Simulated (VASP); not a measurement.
# LiH17O9 in VASP: notebook, part 2 of 2

VASP 6.6.1.

## 3. Single point, r2SCAN+D3(BJ)

This run uses another cell than the first one, of 11.57 Å³/atom.

Input file POSCAR:

```
LiH17O9
1.0
    6.7853200000      0.0000000000      0.0000000000
    0.0000000000      6.7853200000      0.0000000000
    0.0000000000      0.0000000000      6.7853200000
O H Li
9 17 1
Direct
    0.8771583359      0.1404060531      0.0414718834
    0.5195333455      0.7964399616      0.4578266021
    0.0044213095      0.7880689488      0.2670618335
    0.6118502886      0.6034792758      0.8240584084
    0.6547369910      0.1770881845      0.4782825276
    0.2880483161      0.3277958888      0.7136877848
    0.3882204524      0.0479269953      0.1254178138
    0.3064999145      0.5180301003      0.1388733324
    0.0621636120      0.3283706590      0.3696067393
    0.9286665920      0.2343588806      0.1405829054
    0.8732381082      0.1960408647     -0.0880430105
    0.5931481492      0.9168911709      0.4778256589
    0.5535626912      0.7119045233      0.5707910607
   -0.0363136890      0.8707032240      0.1612746341
   -0.0496660438      0.6534548113      0.2404897632
    0.5104843987      0.5130782336      0.7867278183
    0.5699510119      0.6526737133      0.9500657301
    0.5942976897      0.2229519020      0.3566228269
    0.7919007504      0.2162020362      0.4631321736
    0.2008158790      0.3298739043      0.6014749489
    0.3935997123      0.2338430612      0.6749718510
    0.5229230162      0.0542199926      0.0868050438
    0.3195575153      0.1327719253      0.0327913790
    0.2953434768      0.4385202172      0.0199843191
    0.2034244516      0.4520494243      0.2326640453
    0.1379006443      0.2064898929      0.3384954578
    0.2893010204      0.7856961794      0.2695082914
```

Input file INCAR.step1:

```
SYSTEM = LiH17O9
  PREC = Accurate
  ENCUT = 720
  ISMEAR = -1
  SIGMA = 0.02
  LREAL = .False.
  LASPH = .True.
  NELM = 120
  NBANDS = 56
  GGA = PE
  ALGO = Normal
  EDIFF = 1E-5
  LWAVE = .True.
  LCHARG = .False.
  GGA_COMPAT = .False.
```

Input file INCAR.step2:

```
SYSTEM = LiH17O9
  PREC = Accurate
  ENCUT = 720
  EDIFF = 1E-6
  ISMEAR = -1
  SIGMA = 0.02
  LREAL = .False.
  LASPH = .True.
  NELM = 120
  ALGO = Normal
  ISIF = 2
  LWAVE = .False.
  LCHARG = .True.
  METAGGA = R2SCAN
  LMIXTAU = .True.
  IVDW = 12
  VDW_S6 = 1.0
  VDW_S8 = 0.78981345
  VDW_A1 = 0.49484001
  VDW_A2 = 5.73083694
  LELF = .True.
  LVHAR = .True.
  NBANDS = 56
  ISTART = 1
  GGA_COMPAT = .False.
```

Input file KPOINTS:

```
regular mesh
0
Gamma
  1 1 1
  0 0 0
```

Potentials or basis: VASP PAW PBE potentials, release 64 (O, H, Li_sv).

Run with:

```sh
$ cat potpaw_PBE.64/O/POTCAR potpaw_PBE.64/H/POTCAR potpaw_PBE.64/Li_sv/POTCAR > POTCAR
$ cp INCAR.step1 INCAR
$ mpirun -np 1 vasp_gam > vasp.out
$ cp INCAR.step2 INCAR
$ mpirun -np 1 vasp_gam > vasp.out
```

OUTCAR:

```text
SYSTEM = LiH17O9
   PREC = Accurate
   ENCUT = 720
   EDIFF = 1E-6
   ISMEAR = -1
   LREAL = .False.
   LASPH = .True.
   NELM = 120
   ISIF = 2
   METAGGA = R2SCAN
   IVDW = 12
   ISTART = 1
 IVDW          = 12

 ion  position               nearest neighbor table
   1  0.877  0.140  0.041-  11 0.96  10 0.99
   2  0.520  0.796  0.458-  12 0.97  13 0.98  27 2.02
   3  0.004  0.788  0.267-  14 0.95  15 1.00  27 1.93
   4  0.612  0.603  0.824-  16 0.96  17 0.96
   5  0.655  0.177  0.478-  18 0.97  19 0.97
   6  0.288  0.328  0.714-  20 0.96  21 0.99
[... 301 lines left out ...]
  Total      -3.04889    -3.80265    -3.68393    -0.03480    -0.48619     0.01986
  in kB     -15.63658   -19.50232   -18.89342    -0.17847    -2.49348     0.10186
  external pressure =      -18.01 kB  Pullay stress =        0.00 kB

 VOLUME and BASIS-vectors are now :
 -----------------------------------------------------------------------------
  energy-cutoff  :      720.00
  volume of cell :      312.40
      direct lattice vectors                 reciprocal lattice vectors
     6.785320000  0.000000000  0.000000000     0.147376984  0.000000000  0.000000000
     0.000000000  6.785320000  0.000000000     0.000000000  0.147376984  0.000000000
     0.000000000  0.000000000  6.785320000     0.000000000  0.000000000  0.147376984

 POSITION                                       TOTAL-FORCE (eV/Angst)
 -----------------------------------------------------------------------------------
      5.95180      0.95270      0.28140        -0.237984     -0.558884      0.628544
      3.52520      5.40410      3.10650        -0.419583     -0.785034      0.200169
      0.03000      5.34730      1.81210        -0.180504     -1.815216      0.371620
      4.15160      4.09480      5.59150         0.704420      0.347142     -0.117251
      4.44260      1.20160      3.24530        -0.211491      0.064818     -0.241247
      1.95450      2.22420      4.84260         1.889690     -0.973672      1.061763
[... 19 lines left out ...]
      0.93570      1.40110      2.29680        -0.702802      0.976828      0.403576
      1.96300      5.33120      1.82870         0.464518     -0.135866     -0.051076
 -----------------------------------------------------------------------------------
    total drift:                               -0.039250     -0.003614     -0.001196

  FREE ENERGIE OF THE ION-ELECTRON SYSTEM (eV)
  ---------------------------------------------------
  free  energy   TOTEN  =      -142.7057564156 eV

  energy  without entropy=     -142.7057564156  energy(sigma->0) =     -142.70575642
```

OUTCAR.step1:

```text
SYSTEM = LiH17O9
   PREC = Accurate
   ENCUT = 720
   ISMEAR = -1
   LREAL = .False.
   LASPH = .True.
[... 328 lines left out ...]
      1.95450      2.22420      4.84260         1.880975     -0.758013      1.503860
[... 19 lines left out ...]
      0.93570      1.40110      2.29680        -0.537351      0.709879      0.334140
      1.96300      5.33120      1.82870         0.477487     -0.124745     -0.047000
 -----------------------------------------------------------------------------------
    total drift:                                0.000114      0.000737     -0.000245

  FREE ENERGIE OF THE ION-ELECTRON SYSTEM (eV)
  ---------------------------------------------------
  free  energy   TOTEN  =      -131.1913299560 eV

  energy  without entropy=     -131.1913299560  energy(sigma->0) =     -131.19132996
```

Wall time 5.5 min (1 thread of Intel Xeon 8481C, shared host); peak memory 0.54 GiB.

What came out:

```yaml
Free_energy: -142.7058 eV
Pressure: -1.8 GPa
Largest_force: 2.376 eV/Å
Dispersion_energy_per_atom: -0.017 eV
```

Forces in eV/Å, atoms in the order of the input:
```
O   -0.238 -0.559  0.629
O   -0.420 -0.785  0.200
O   -0.181 -1.815  0.372
O    0.704  0.347 -0.117
O   -0.211  0.065 -0.241
O    1.890 -0.974  1.062
O   -0.894 -0.093  0.115
O   -0.467 -0.465  0.247
O    0.590 -1.137 -0.635
H    0.003  0.100 -0.203
H    0.204  0.448 -0.131
H    0.171  0.454 -0.037
H   -0.112  0.500 -0.383
H   -0.576  0.706 -0.748
H    0.584  1.442  0.394
H   -0.735 -0.624 -0.205
H   -0.148  0.040  0.198
H   -0.042 -0.042  0.311
H    0.497  0.210 -0.003
H   -0.943  0.279 -1.100
H   -0.745  0.777  0.107
H    0.983  0.001 -0.179
H   -0.037 -0.275  0.051
H   -0.023  0.581 -0.007
H    0.382 -0.022 -0.045
H   -0.703  0.977  0.404
Li   0.465 -0.136 -0.051
```

Stress tensor (GPa, compression positive):
```
-1.56 -0.02  0.01
-0.02 -1.95 -0.25
 0.01 -0.25 -1.89
```

Levels at points of the mesh, in eV from the Fermi level:
```csv
k point,band 34,band 35,band 36,band 37,band 38,band 39,band 40,band 41
"(0.00, 0.00, 0.00)",-1.71,-1.58,-0.67,-0.57,3.63,6.62,6.94,7.28
```

Caveat: the k points lie up to 0.93 Å⁻¹ apart, too coarse for converged energies, forces and pressures; the PAW data sets were made with another functional, which shifts forces and pressure a little.
